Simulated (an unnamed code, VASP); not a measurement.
# Two plane-wave programs on TaO3

Contents of INCAR:

```
SYSTEM = TaO3
  ALGO = Normal
  DIPOL = 0.5 0.5 0.286
  EDIFF = 1E-6
  ENCUT = 520
  GGA = PE
  GGA_COMPAT = .FALSE.
  IDIPOL = 3
  ISIF = 2
  ISMEAR = 0
  ISPIN = 2
  IVDW = 12
  LASPH = .TRUE.
  LCHARG = .FALSE.
  LDIPOL = .TRUE.
  LMAXMIX = 4
  LORBIT = 11
  LREAL = .FALSE.
  LWAVE = .FALSE.
  MAGMOM = 0 0 0 2
  NBANDS = 26
  NELM = 200
  NELMDL = -8
  PREC = Accurate
  SIGMA = 0.1
```

KPOINTS

```
k-points
0
G
  9 9 1
  0 0 0
```

Contents of POSCAR:

```
TaO3
1.0
    3.0283507987      0.0000000000      0.0000000000
   -1.5141753994      2.6226287233      0.0000000000
    0.0000000000      0.0000000000     19.2525760668
Ta O
1 3
Direct
    0.0000000000      0.0000000000      0.2662650450
    0.3333333333      0.6666666667      0.3247656856
    0.6666666667      0.3333333333      0.2077644044
    0.5555555556      0.4444444444      0.3445033041
```

Input for the unnamed code:

```yaml
crystal:
  lattice:
    - [3.0283507987, 0.0, 0.0]
    - [-1.5141753994, 2.6226287233, 0.0]
    - [0.0, 0.0, 19.2525760668]
  atoms:
    - { symbol: Ta, position: [0.0, 0.0, 0.266265045] }
    - { symbol: O, position: [0.3333333333, 0.6666666667, 0.3247656856] }
    - { symbol: O, position: [0.6666666667, 0.3333333333, 0.2077644044] }
    - { symbol: O, position: [0.5555555556, 0.4444444444, 0.3445033041], spin: 2.0 }
basis:
  ecutwfc: 420
kpoints:
  mp_grid: { grid: [9, 9, 1] }
hamiltonian:
  xc: pbe
  pseudopotentials: { kind: paw, paw: { folder: soft_1 } }
  dispersion: d3bj
scf:
  occupations: { method: gaussian, width: 0.1 }
output:
  forces: true
  eigenvalues: true
  populations: true
magnetization:
  spin_polarized: true
efield:
  axis: 3
  dipole_correction: true
  ramp_width: 0.04
```

Alike in both runs: task single point; functional PBE; dispersion D3(BJ); k mesh 9 × 9 × 1; occupations gaussian, width 0.1 eV; collinear spin.

|  | VASP | unnamed code |
| --- | --- | --- |
| version | VASP 6.6.1 | unnamed code |
| potentials or method | VASP PAW PBE potentials, release 64 (Ta_pv, O) | scalar-relativistic, plane waves, PAW |
| plane-wave cutoff (eV) | 520 | 420 |
| valence electrons in the cell | 29 | 31 |

VASP gave:

```
gap on the k mesh at the Fermi level (eV) : none
rms of the force components (eV/Å)        : 3.662
net moment per atom (μB)                  : 0.00
```

Q: Which values does the unnamed code return?

A: gap on the k mesh at the Fermi level (eV): none; rms of the force components (eV/Å): 3.260; net moment per atom (μB): 0.00.

Atom by atom the forces differ by 0.415 eV/Å (rms over components). A gap of «none» marks a metal or a gap that the smearing closes. VASP's potentials hold 29 valence electrons a cell and the unnamed code's 31, so a difference there can come from the potentials and not from the codes. The unnamed code's warnings: seeded moment not kept.

Neither program's run includes spin-orbit coupling. Noted on VASP's run: the standard files for N, O and F lose accuracy on very short bonds.

How long it took:

- unnamed code: 28 s of wall time on 1 thread of an Arm Neoverse V1, started by `dft run input.yaml --threads 1 --pin off --max-ram 3072MiB --backend cpu --events-out ev --progress --plain --runs-dir out`.

Each run was timed once on a host shared with other jobs, which can slow it. A run may also have computed things that aren't shown. The unnamed code was a development build. These times show the scale of the cost.
